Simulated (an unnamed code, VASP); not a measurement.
## Two plane-wave programs on Al7CuN8

```
Cu Al N
1.0
     6.22000    0.00000    0.00000
    -3.11000    5.38668    0.00000
     0.00000    0.00000    4.98000
Cu Al N
1 7 8
Cartesian
  1.5510 0.9112 -0.0075
  0.0127 3.6141 0.0075
  4.6610 0.8925 0.0077
  3.0896 3.6143 0.0075
  -0.0184 1.8175 2.4749
  -1.5588 4.4855 2.4749
  3.1205 1.8176 2.4748
  1.5511 4.5026 2.4909
  1.5510 0.9112 1.9765
  0.0031 3.6085 1.8933
  4.6610 0.9036 1.8933
  3.0992 3.6087 1.8932
  -0.0831 1.8548 4.3651
  -1.5589 4.4109 4.3651
  3.1850 1.8549 4.3651
  1.5511 4.5027 4.3832
```

Alike in both runs: functional PBEsol; k mesh 3 × 3 × 4; occupations gaussian, width 0.05 eV; collinear spin; Hubbard terms Cu d U = 5.0 eV.

The unnamed code relaxed the structure, and its values are those at the end. VASP's run is a single point on that final structure, the one shown.

```csv
,VASP,unnamed code
version,VASP 6.6.1,unnamed code
potentials or method,"VASP PAW PBE potentials, release 64 (Cu, Al, N)","scalar-relativistic, plane waves, PAW"
plane-wave cutoff (eV),520,420
valence electrons in the cell,72,80
```

The unnamed code gave:

| Property | Result |
| --- | --- |
| gap on the k mesh at the Fermi level (eV) | none |
| pressure (GPa) | 3.4 |
| rms of the force components (eV/Å) | 0.002 |
| net moment per atom (μB) | 0.12 |
| size of the moment on the site where the two differ most (μB) | 0.50 |

**Question.** Estimate VASP's values.

**Answer.** gap on the k mesh at the Fermi level (eV): none; pressure (GPa): 2.6; rms of the force components (eV/Å): 0.101; net moment per atom (μB): 0.12; size of the moment on the site where the two differ most (μB): 0.64.

VASP's potentials were made for PBE, not for PBEsol. Site moments also hang on the region over which each program counts them. The programs project onto different local orbitals, so the same U acts differently, and such runs can settle in different states. A gap of «none» marks a metal or a gap that the smearing closes. VASP's potentials hold 72 valence electrons a cell and the unnamed code's 80, so a difference there can come from the potentials and not from the codes. The unnamed code's warnings: filled band counts differ across k points, stress scf threshold loose.

The k mesh is coarse, so the values compare programs but aren't converged.

Time and hardware:

|  | unnamed code | VASP |
| --- | --- | --- |
| wall time | 59 s | not given |
| run on | 4 threads | 1 core |
| processor | Arm Neoverse V2 | Intel Xeon Platinum 8488C (Sapphire Rapids) |
| launch command | `dft run input.yaml --threads 4 --pin off --max-ram 8192MiB --backend cpu --events-out ev --progress --plain --runs-dir out` | `mpirun -np 1 vasp_std > vasp.out` |

Each time is that of a single run on a host shared with other jobs, which can slow it. The unnamed code's time covers its whole relaxation, of 5 steps. The unnamed code was a development build. These times show the scale of the cost.
